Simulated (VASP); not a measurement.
The system is NiTeSe.

```
CELL_PARAMETERS angstrom
3.71942 0.00000 0.00000
-1.85971 3.22111 0.00000
0.00000 0.00000 5.15677
ATOMIC_POSITIONS crystal
Ni 0.00000 0.00000 0.01287
Te 0.66667 0.33333 0.74931
Se 0.33333 0.66667 0.23782
```

```yaml
Program: VASP 6.6.1
Task: relaxation of cell and atoms
Functional: PBEsol
Potentials_or_basis: VASP PAW PBE potentials, release 64 (Ni, Te, Se)
Cutoff: 600 eV
k_mesh: 15 × 15 × 8
Occupations: gaussian, width 0.1 eV
Spin: no spin polarisation
```

At the start: pressure -3.1 GPa; volume 20.59 Å³/atom.

Question: Where does the relaxation end?

Answer: Over 20 steps the energy falls by 14.6 meV/atom and the volume is 19.34 Å³/atom (-6.1 %); space group P3m1 (No. 156, to 0.05 Å).

Step by step:
```
step  energy change (eV)  largest force (eV/Å)  pressure (GPa)  volume (Å³)
   1              0.0000                0.1046           -3.11        61.78
   2             -0.0104                0.5107            2.65        58.28
   3             -0.0216                0.2735            0.03        59.70
   4             -0.0290                0.2143            0.04        59.35
   5             -0.0405                0.1927            0.23        58.31
   6             -0.0407                0.1906            0.24        58.15
   7             -0.0431                0.0629           -0.61        58.33
   8             -0.0432                0.0742           -0.48        58.30
   9             -0.0431                0.0767            0.54        57.65
  10             -0.0439                0.0042           -0.02        57.99
  11             -0.0439                0.0035            0.03        57.98
  12             -0.0439                0.0041            0.05        57.98
  13             -0.0439                0.0104           -0.04        58.01
  14             -0.0439                0.0074           -0.03        58.01
  15             -0.0439                0.0062           -0.01        58.00
  16             -0.0439                0.0077           -0.17        58.00
  17             -0.0439                0.0063            0.03        58.00
  18             -0.0439                0.0056           -0.05        58.04
  19             -0.0439                0.0064           -0.04        58.02
  20             -0.0439                0.0026           -0.01        58.02
```

Final structure:
```
Ni Te Se
1.0
     3.69884    0.00000    0.00000
    -1.84942    3.20329    0.00000
     0.00000    0.00000    4.89647
Ni Te Se
1 1 1
Direct
  0.00000 0.00000 0.01437
  0.66667 0.33333 0.73779
  0.33333 0.66667 0.24784
```

Caveat: the PAW data sets were made with another functional, which shifts forces and pressure a little; the run has no spin polarisation.

The PBEsol cell relaxation behind this (3 atoms in its input) took 27 min on one MPI rank of Intel Xeon 6975P-C. The command was `mpirun -np 1 vasp_std > vasp.out`. The host was shared with other jobs.
